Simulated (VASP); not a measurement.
# Te (P6/mmm) in VASP: notebook

The runs below take Te through single point, relaxation of cell and atoms, with LDA.

All numbers are computed with VASP 6.6.1; they aren't measurements. Logs are shortened: lines on timing, memory, paths and dates and some standing lists are left out, and cuts for length are marked.

### 1 The cell of the first run

Symmetry: P6/mmm, No. 191, hexagonal system. Conventional cell: a = 5.392 Å, b = 5.392 Å, c = 3.224 Å, α = 90.00°, β = 90.00°, γ = 120.00°. Te (site symmetry 6/mmm) has 14 Te at 3.22 to 3.51 Å within 4.2 Å. Within 4.1 Å of Te (site symmetry -6m2) lie 11 Te at 3.11 to 3.51 Å.

This isn't the form of Te at room conditions, which is trigonal, of chains.

### 2 Single point, LDA

Contents of INCAR:

```
SYSTEM = Te
  PREC = Accurate
  ENCUT = 520
  EDIFF = 1E-6
  ISMEAR = -1
  SIGMA = 0.1
  LREAL = .False.
  LASPH = .True.
  NELM = 100
  ALGO = Normal
  ISIF = 2
  LWAVE = .False.
  LCHARG = .False.
  GGA = CA
  NBANDS = 16
```

Contents of KPOINTS:

```
regular mesh
0
Gamma
  9 9 13
  0 0 0
```

Contents of POSCAR:

```
Te
1.0
    5.3924203238      0.0000000000      0.0000000000
   -2.6962101619      4.6699729883      0.0000000000
    0.0000000000      0.0000000000      3.2239098105
Te
3
Direct
    1.0000000000      0.0000000000      0.0000000000
    0.3333333333      0.6666666667      0.5000000000
    0.6666666667      0.3333333333      0.5000000000
```

Potentials or basis: VASP PAW LDA potentials, release 64 (Te).

The run is started by

```bash
> cat potpaw_LDA.64/Te/POTCAR > POTCAR
> mpirun -np 1 vasp_std > vasp.out
```

OUTCAR:

```text
SYSTEM = Te
   PREC = Accurate
   ENCUT = 520
   EDIFF = 1E-6
   ISMEAR = -1
   LREAL = .False.
   LASPH = .True.
   NELM = 100
   ISIF = 2
   GGA = CA

 ion  position               nearest neighbor table
   1  0.000  0.000  0.000-   2 3.51   3 3.51   2 3.51   3 3.51   3 3.51   3 3.51   2 3.51   2 3.51
                             3 3.51   3 3.51   2 3.51   2 3.51
   2  0.333  0.667  0.500-   3 3.11   3 3.11   3 3.11   1 3.51   1 3.51   1 3.51   1 3.51   1 3.51
                             1 3.51
   3  0.667  0.333  0.500-   2 3.11   2 3.11   2 3.11   1 3.51   1 3.51   1 3.51   1 3.51   1 3.51
                             1 3.51

  LATTYP: Found a hexagonal cell.
 ALAT       =     5.3924203238
 C/A-ratio  =     0.5978595170

  Lattice vectors:

 A1 = (   5.3924203238,   0.0000000000,   0.0000000000)
 A2 = (  -2.6962101619,   4.6699729883,   0.0000000000)
 A3 = (   0.0000000000,   0.0000000000,   3.2239098105)

Analysis of symmetry for initial positions (statically):
=====================================================================
 Subroutine PRICEL returns:
 Original cell was already a primitive cell.

 Routine SETGRP: Setting up the symmetry group for a
 hexagonal supercell.

 Subroutine GETGRP returns: Found 24 space group operations
 (whereof 24 operations were pure point group operations)
 out of a pool of 24 trial point group operations.

The static configuration has the point symmetry D_6h.

Analysis of symmetry for dynamics (positions and initial velocities):
=====================================================================
 Subroutine PRICEL returns:
 Original cell was already a primitive cell.

 Routine SETGRP: Setting up the symmetry group for a
 hexagonal supercell.

 Subroutine GETGRP returns: Found 24 space group operations
 (whereof 24 operations were pure point group operations)
 out of a pool of 24 trial point group operations.

The dynamic configuration has the point symmetry D_6h.

 Subroutine INISYM returns: Found 24 space group operations
 (whereof 24 operations are pure point group operations),
 and found     1 'primitive' translations

----------------------------------------------------------------------------------------

                                     Primitive cell

  volume of cell :      81.1860

[... 82 lines left out ...]
   ISTART =      0    job   : 0-new  1-cont  2-samecut
   ICHARG =      2    charge: 1-file 2-atom 10-const
   ISPIN  =      1    spin polarized calculation?
   LNONCOLLINEAR =      F non collinear calculations
   LSORBIT =      F    spin-orbit coupling
   LASPH  =      T    aspherical Exc in radial PAW
   ENCUT  =  520.0 eV  38.22 Ry    6.18 a.u.  10.03 10.03  5.99*2*pi/ulx,y,z
   NELM   =    100;   NELMIN=  2; NELMDL= -5     # of ELM steps
   EDIFF  = 0.1E-05   stopping-criterion for ELM
   LREAL  =      F    real-space projection
   EDIFFG = 0.1E-04   stopping-criterion for IOM
   NSW    =      0    number of steps for IOM
   IBRION =     -1    ionic relax: 0-MD 1-quasi-New 2-CG
   NFREE  =      0    steps in history (QN), initial steepest desc. (CG)
   ISIF   =      2    stress and relaxation
   ISYM   =      2    0-nonsym 1-usesym 2-fastsym
   POTIM  = 0.5000    time-step for ionic-motion
   TEBEG  =    0.0;   TEEND  =   0.0 temperature during run
   PSTRESS=    0.0 pullay stress
   NELECT =      18.0000    total number of electrons
   NUPDOWN=      -1.0000    fix difference up-down
   EMIN   =  10.00;   EMAX   =-10.00  energy-range for DOS
   EFERMI =   0.00;   METHOD = LEGACY
   ISMEAR =    -1;   SIGMA  =   0.10  broadening in eV -4-tet -1-fermi 0-gaus
   EFERMI_NEDOS =   21; number of points for ismear=-14 and -15
   IALGO  =     38    algorithm
   IMIX   =      4    mixing-type and parameters
     AMIX     =   0.40;   BMIX     =  1.00
     AMIX_MAG =   1.60;   BMIX_MAG =  1.00
  volume/ion in A,a.u.               =      27.06       182.62
  Fermi-wavevector in a.u.,A,eV,Ry     =   0.990844  1.872424 13.357820  0.981772
  Thomas-Fermi vector in A             =   2.122543
   LORBIT       =      0    0 simple, 1 ext, 2 COOP (PROOUT), +10 PAW based schemes
   GGA     = CA    functional components
   LHFCALC =     F    Hartree Fock is set to
   AEXX    =    0.0000 exact exchange contribution
   IVDW    =     0    specifies the selected vdW correction
   LEPSILON=     F    determine dielectric tensor
   LRPA    =     F    only Hartree local field effects (RPA)
 non-spin polarized calculation
  energy-cutoff  :      520.00
  volume of cell :       81.19
 maximum number of plane-waves:      2208
   NGX = 21   NGY = 21   NGZ = 11

 number of electron      18.0000001 magnetization

 Free energy of the ion-electron system (eV)
  ---------------------------------------------------
  ext. energy  EPLUGINS =         0.00000000
  ---------------------------------------------------
  free energy    TOTEN  =       -10.64969165 eV

  energy without entropy =      -10.56981674  energy(sigma->0) =      -10.60975419

 E-fermi :   8.5302     XC(G=0): -10.4432

 val. band max:        8.5293083357   @ k =   0.3333   0.2222   0.0769
 cond. band min:       8.5349736688   @ k =   0.3333   0.1111   0.3077
 fundamental gap:      0.0056653330
 Fermi energy:         8.5302202373

 k-point     1 :       0.0000    0.0000    0.0000
  band No.  band energies     occupation
      1      -5.9110      2.00000
      2      -2.0803      2.00000
      3      -2.0335      2.00000
      4       3.5617      2.00000
      5       3.5617      2.00000
      6       4.0362      2.00000
[... 433 lines left out ...]
      3      -3.6109      2.00000
      4       4.0526      2.00000
      5       4.6478      2.00000
      6       4.6478      2.00000
[... 8 lines left out ...]
     15      14.8218      0.00000
     16      16.2470      0.00000

 [... further k-points ...]
[... 5 lines left out ...]
  --------------------------------------------------------------------------------------
  -------------------------------------------------------------------------------------
  Total        0.3756462      0.3756462     -0.5898599      0.0000000      0.0000000      0.0000000
  in kB        7.4132493      7.4132493    -11.6406821      0.0000000      0.0000000      0.0000000
  external PRESSURE =       1.0619388 kB  Pullay stress =       0.0000000 kB

 VOLUME and BASIS-vectors are now :
 -----------------------------------------------------------------------------
  energy-cutoff  :      520.00
  volume of cell :       81.19
      direct lattice vectors                 reciprocal lattice vectors
     5.392420324  0.000000000  0.000000000     0.185445485  0.107067000  0.000000000
    -2.696210162  4.669972988  0.000000000     0.000000000  0.214134001  0.000000000
     0.000000000  0.000000000  3.223909810     0.000000000  0.000000000  0.310182374

 POSITION                                       TOTAL-FORCE (eV/Angst)
 -----------------------------------------------------------------------------------
      0.00000      0.00000      0.00000        -0.000000      0.000000     -0.000000
     -0.00000      3.11332      1.61195         0.000000      0.000000     -0.000000
      2.69621      1.55666      1.61195        -0.000000      0.000000      0.000000
 -----------------------------------------------------------------------------------
    total drift:                                0.000000     -0.000000      0.000000

  FREE ENERGIE OF THE ION-ELECTRON SYSTEM (eV)
  ---------------------------------------------------
  free  energy   TOTEN  =       -10.6496916484 eV

  energy  without entropy=      -10.5698167356  energy(sigma->0) =      -10.60975419
```

OSZICAR:

```text
N       E                     dE             d eps       ncg     rms          rms(c)
DAV:   1     0.669468668288E+02    0.66947E+02   -0.66280E+03  2688   0.909E+02
DAV:   2    -0.693965851699E+01   -0.73887E+02   -0.70563E+02  3728   0.139E+02
DAV:   3    -0.106442332793E+02   -0.37046E+01   -0.36775E+01  3344   0.337E+01
DAV:   4    -0.106882058450E+02   -0.43973E-01   -0.43968E-01  3664   0.455E+00
DAV:   5    -0.106891919286E+02   -0.98608E-03   -0.98608E-03  3392   0.671E-01    0.128E+01
DAV:   6    -0.106539727446E+02    0.35219E-01   -0.84163E-02  3232   0.139E+00    0.790E+00
DAV:   7    -0.106501843717E+02    0.37884E-02   -0.32721E-02  3152   0.925E-01    0.108E+00
DAV:   8    -0.106498262768E+02    0.35809E-03   -0.24796E-03  3328   0.296E-01    0.321E-01
DAV:   9    -0.106497126819E+02    0.11359E-03   -0.32945E-04  3448   0.938E-02    0.129E-01
DAV:  10    -0.106496942148E+02    0.18467E-04   -0.94289E-05  3160   0.457E-02    0.620E-02
DAV:  11    -0.106496919064E+02    0.23085E-05   -0.10571E-05  3200   0.167E-02    0.202E-02
DAV:  12    -0.106496916484E+02    0.25796E-06   -0.71148E-07  2536   0.504E-03
   1 F= -.10649692E+02 E0= -.10609754E+02  d E =-.798749E-01
```

Run time: 26 s. Hardware: 1 thread of Intel Xeon 6975P-C (Granite Rapids), shared host; peak memory 0.21 GiB.

Results:

```
Free energy            : -10.6497 eV
Pressure               : 0.1 GPa
Band gap on the k mesh : zero (bands 9 and 10 overlap by 5.57 eV)
```

Caveat: spin-orbit coupling is left out, which moves the levels of the heavy elements.

### 3 Relaxation of cell and atoms, LDA

This run uses another cell than the first one, of 28.84 Å³/atom.

Contents of INCAR:

```
SYSTEM = Te
PREC = Accurate ; ENCUT = 600
EDIFF = 1E-6 ; ISMEAR = -1
SIGMA = 0.1 ; LREAL = .FALSE.
LASPH = .TRUE. ; NELM = 60
ALGO = Normal ; ISIF = 3
LWAVE = .FALSE. ; LCHARG = .FALSE.
GGA = CA ; IBRION = 2
NSW = 80 ; EDIFFG = -0.01
```

Contents of KPOINTS:

```
regular mesh
0
G
  7 7 9
  0 0 0
```

Contents of POSCAR:

```
Te
1.0
    5.4620799878      0.0000000000      0.0000000000
   -2.7310399939      4.7303000269      0.0000000000
    0.0000000000      0.0000000000      3.3482550325
Te
3
Direct
    0.0000000000      0.0000000000      0.0000000000
    0.3333333333      0.6666666667      0.5000000000
    0.6666666667      0.3333333333      0.5000000000
```

Potentials or basis: VASP PAW LDA potentials, release 64 (Te).

The run is started by

```bash
> cat potpaw_LDA.64/Te/POTCAR > POTCAR
> mpirun -np 1 vasp_std > vasp.out
```

OUTCAR:

```text
SYSTEM = Te
   PREC = Accurate
   ENCUT = 600
   EDIFF = 1E-6
   ISMEAR = -1
   LREAL = .FALSE.
   LASPH = .TRUE.
   NELM = 60
   ISIF = 3
   GGA = CA
   IBRION = 2
   NSW = 80
   EDIFFG = -0.01

 ion  position               nearest neighbor table
   1  0.000  0.000  0.000-   2 3.57   3 3.57   2 3.57   3 3.57   2 3.57   2 3.57   3 3.57   3 3.57
                             3 3.57   3 3.57   2 3.57   2 3.57
   2  0.333  0.667  0.500-   3 3.15   3 3.15   3 3.15   1 3.57   1 3.57   1 3.57   1 3.57   1 3.57
                             1 3.57
   3  0.667  0.333  0.500-   2 3.15   2 3.15   2 3.15   1 3.57   1 3.57   1 3.57   1 3.57   1 3.57
                             1 3.57

  LATTYP: Found a hexagonal cell.
 ALAT       =     5.4620799878
 C/A-ratio  =     0.6130000000

  Lattice vectors:

 A1 = (   5.4620799878,   0.0000000000,   0.0000000000)
 A2 = (  -2.7310399939,   4.7303000269,   0.0000000000)
 A3 = (   0.0000000000,   0.0000000000,   3.3482550325)

Analysis of symmetry for initial positions (statically):
=====================================================================
 Subroutine PRICEL returns:
 Original cell was already a primitive cell.

 Routine SETGRP: Setting up the symmetry group for a
 hexagonal supercell.

 Subroutine GETGRP returns: Found 24 space group operations
 (whereof 24 operations were pure point group operations)
 out of a pool of 24 trial point group operations.

The static configuration has the point symmetry D_6h.

Analysis of symmetry for dynamics (positions and initial velocities):
=====================================================================
 Subroutine PRICEL returns:
 Original cell was already a primitive cell.

 Routine SETGRP: Setting up the symmetry group for a
 hexagonal supercell.

 Subroutine GETGRP returns: Found 24 space group operations
 (whereof 24 operations were pure point group operations)
 out of a pool of 24 trial point group operations.
[... 150 lines left out ...]
  free energy    TOTEN  =       -10.59213114 eV

  energy without entropy =      -10.51885415  energy(sigma->0) =      -10.55549265

------------------------ aborting loop because EDIFF is reached ----------------------------------------

  FORCE on cell =-STRESS in cart. coord.  units (eV):
  Direction    XX          YY          ZZ          XY          YZ          ZX
  --------------------------------------------------------------------------------------
  -------------------------------------------------------------------------------------
  Total       -1.9284640     -1.9284640     -2.0489755      0.0000000     -0.0000000      0.0000000
  in kB      -35.7155087    -35.7155087    -37.9474050      0.0000000     -0.0000000      0.0000000
  external PRESSURE =     -36.4594741 kB  Pullay stress =       0.0000000 kB
[... 92 lines left out ...]
  FREE ENERGIE OF THE ION-ELECTRON SYSTEM (eV)
  ---------------------------------------------------
  free  energy   TOTEN  =       -10.6567951608 eV

  energy  without entropy=      -10.5899378737  energy(sigma->0) =      -10.62336652

[... ionic steps 4 to 11 ...]

--------------------------------------- Ionic step       12  -------------------------------------------

 number of electron      18.0000000 magnetization

------------------------ aborting loop because EDIFF is reached ----------------------------------------
[... 69 lines left out ...]
--------------------------------------- Ionic step       14  -------------------------------------------

 number of electron      18.0000000 magnetization

 Free energy of the ion-electron system (eV)
  ---------------------------------------------------
  ext. energy  EPLUGINS =         0.00000000
  ---------------------------------------------------
  free energy    TOTEN  =       -10.65840167 eV

  energy without entropy =      -10.58566513  energy(sigma->0) =      -10.62203340

 E-fermi :   8.5237     XC(G=0): -10.4414

 val. band max:        8.5142288910   @ k =   0.4286   0.0000   0.3333
 cond. band min:       8.5527977161   @ k =   0.0000   0.0000   0.2222
 fundamental gap:      0.0385688251
 Fermi energy:         8.5236663467

 k-point     1 :       0.0000    0.0000    0.0000
  band No.  band energies     occupation
      1      -5.9139      2.00000
      2      -2.0895      2.00000
      3      -2.0250      2.00000
      4       3.5570      2.00000
      5       3.5570      2.00000
      6       4.0278      2.00000
      7       4.0278      2.00000
      8       8.5941      0.66185
      9      11.6012      0.00000
     10      11.6012      0.00000
     11      11.8144      0.00000
     12      11.9632      0.00000
     13      13.4019      0.00000
[... 354 lines left out ...]
  band No.  band energies     occupation
      1      -3.8752      2.00000
      2      -3.2086      2.00000
      3      -2.9437      2.00000
      4       3.8681      2.00000
      5       4.6645      2.00000
      6       5.6774      2.00000
      7       6.4230      2.00000
      8       6.8283      2.00000
      9       7.6560      1.99966
     10       9.4946      0.00012
     11       9.5717      0.00006
     12      10.2772      0.00000
     13      14.8975      0.00000

 [... further k-points ...]
[... 5 lines left out ...]
  --------------------------------------------------------------------------------------
  -------------------------------------------------------------------------------------
  Total        0.0037926      0.0037926     -0.0054407      0.0000000      0.0000000      0.0000000
  in kB        0.0748103      0.0748103     -0.1073203      0.0000000      0.0000000      0.0000000
  external PRESSURE =       0.0141001 kB  Pullay stress =       0.0000000 kB
[... 18 lines left out ...]
  FREE ENERGIE OF THE ION-ELECTRON SYSTEM (eV)
  ---------------------------------------------------
  free  energy   TOTEN  =       -10.6584016681 eV

  energy  without entropy=      -10.5856651268  energy(sigma->0) =      -10.62203340

 reached required accuracy - stopping structural energy minimisation
```

OSZICAR:

```text
N       E                     dE             d eps       ncg     rms          rms(c)
DAV:   1     0.775242614348E+02    0.77524E+02   -0.72264E+03  1040   0.125E+03
DAV:   2    -0.553411003932E+01   -0.83058E+02   -0.80285E+02  1406   0.164E+02
DAV:   3    -0.105582699647E+02   -0.50242E+01   -0.49099E+01  1200   0.444E+01
DAV:   4    -0.106345201625E+02   -0.76250E-01   -0.76004E-01  1221   0.670E+00
[... 96 lines left out ...]
DAV:   1    -0.106585291328E+02   -0.16884E-03   -0.40256E-03  1095   0.335E-01    0.726E-02
DAV:   2    -0.106584425593E+02    0.86573E-04   -0.15154E-04  1095   0.796E-02    0.365E-02
DAV:   3    -0.106584096009E+02    0.32958E-04   -0.36036E-05  1105   0.326E-02    0.123E-02
DAV:   4    -0.106584018074E+02    0.77935E-05   -0.15651E-05  1130   0.199E-02    0.272E-02
DAV:   5    -0.106584016681E+02    0.13933E-06   -0.34634E-07   545   0.450E-03
  14 F= -.10658402E+02 E0= -.10622033E+02  d E =-.414211E-04
```

It took 2.2 min on 1 thread of Intel Xeon 6975P-C (Granite Rapids), shared host; peak memory 0.22 GiB.

What came out:

```
Free energy                           : -10.6584 eV
Relaxed volume                        : 27.07 Å³/atom
Relaxed cell                          : a = 5.391 Å, b = 5.391 Å, c = 3.227 Å, α = 90.00°, β = 90.00°, γ = 120.00°
Space group after relaxing (to 0.1 Å) : P6/mmm (No. 191)
Energy gained by relaxing             : 22.1 meV/atom
Ionic steps                           : 14
Pressure after relaxing               : 0.0 GPa
Band gap on the k mesh                : zero (bands 9 and 10 overlap by 5.02 eV)
```

Step by step:
```
step  energy change (eV)  largest force (eV/Å)  pressure (GPa)  volume (Å³)
   1              0.0000                0.0000           -3.65        86.51
   2             -0.0458                0.0000            2.37        78.55
   3             -0.0647                0.0000           -0.01        81.18
   4             -0.0646                0.0000            0.08        81.07
   5             -0.0649                0.0000           -0.04        81.23
   6             -0.0649                0.0000           -0.19        81.41
   7             -0.0650                0.0000           -0.19        81.41
   8             -0.0654                0.0000           -0.18        81.40
   9             -0.0659                0.0000           -0.15        81.38
  10             -0.0659                0.0000           -0.05        81.34
  11             -0.0662                0.0000           -0.12        81.37
  12             -0.0662                0.0000           -0.10        81.36
  13             -0.0662                0.0000           -0.11        81.36
  14             -0.0663                0.0000            0.00        81.22
```

Final structure:
```
Te
1.0
     5.39146    0.00000    0.00000
    -2.69573    4.66914    0.00000
     0.00000    0.00000    3.22656
Te
3
Direct
  0.00000 0.00000 0.00000
  0.33333 0.66667 0.50000
  0.66667 0.33333 0.50000
```

Levels at points of the mesh, in eV from the Fermi level:
```
           k point  band 7  band 8  band 9  band 10  band 11  band 12
(0.00, 0.00, 0.00)   -4.50    0.07    3.08     3.08     3.29     3.44
```

Caveat: spin-orbit coupling is left out, which moves the levels of the heavy elements.

The gap in the log of VASP goes by the Fermi energy; the results here count the filled bands.